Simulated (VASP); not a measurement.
# Ce: single point with PBE

The system is Ce.

```
Ce
1.0
    -1.88345    1.88345    1.88345
     1.88345   -1.88345    1.88345
     1.88345    1.88345   -1.88345
Ce
1
Direct
  0.00000 0.00000 0.00000
```

This isn't the form of Ce at room conditions, which is fcc.

```yaml
Program: VASP 6.6.1
Task: single point
Functional: PBE
Potentials_or_basis: VASP PAW PBE potentials, release 64 (Ce)
Cutoff: 520 eV
k_mesh: 40 × 40 × 40
Occupations: fermi-dirac, width 0.0612256 eV
Spin: no spin polarisation
Dipole_correction: no
Further_INCAR_settings: ALGO = Normal; EDIFF = 1e-07; NBANDS = 12
```

The pressure is 0.6 GPa. The band gap on the k mesh is zero (bands 6 and 7 overlap by 1.09 eV).

Levels at points of the mesh, in eV from the Fermi level:
| k point | band 3 | band 4 | band 5 | band 6 | band 7 | band 8 | band 9 | band 10 |
| --- | --- | --- | --- | --- | --- | --- | --- | --- |
| (0.00, 0.00, 0.00) | -15.85 | -15.85 | -2.77 | 0.12 | 0.12 | 0.12 | 1.01 | 1.01 |
| (0.50, 0.00, 0.00) | -16.70 | -15.92 | -2.19 | -0.43 | 0.18 | 0.41 | 0.58 | 0.83 |
| (0.50, 0.50, 0.50) | -17.68 | -17.68 | -2.72 | -2.72 | 0.29 | 0.60 | 0.60 | 0.60 |

Run time: 3.9 min on 1 thread of Intel(R) Xeon(R) 6975P-C (Granite Rapids), on a shared host, peak memory 0.72 GiB.

Caveat: spin-orbit coupling is left out, which moves the levels of the heavy elements; semilocal functionals describe open f shells poorly, which spoils levels, moments and volumes. Spin polarisation is off, so any magnetic state and its effect on volume and gap are missing.
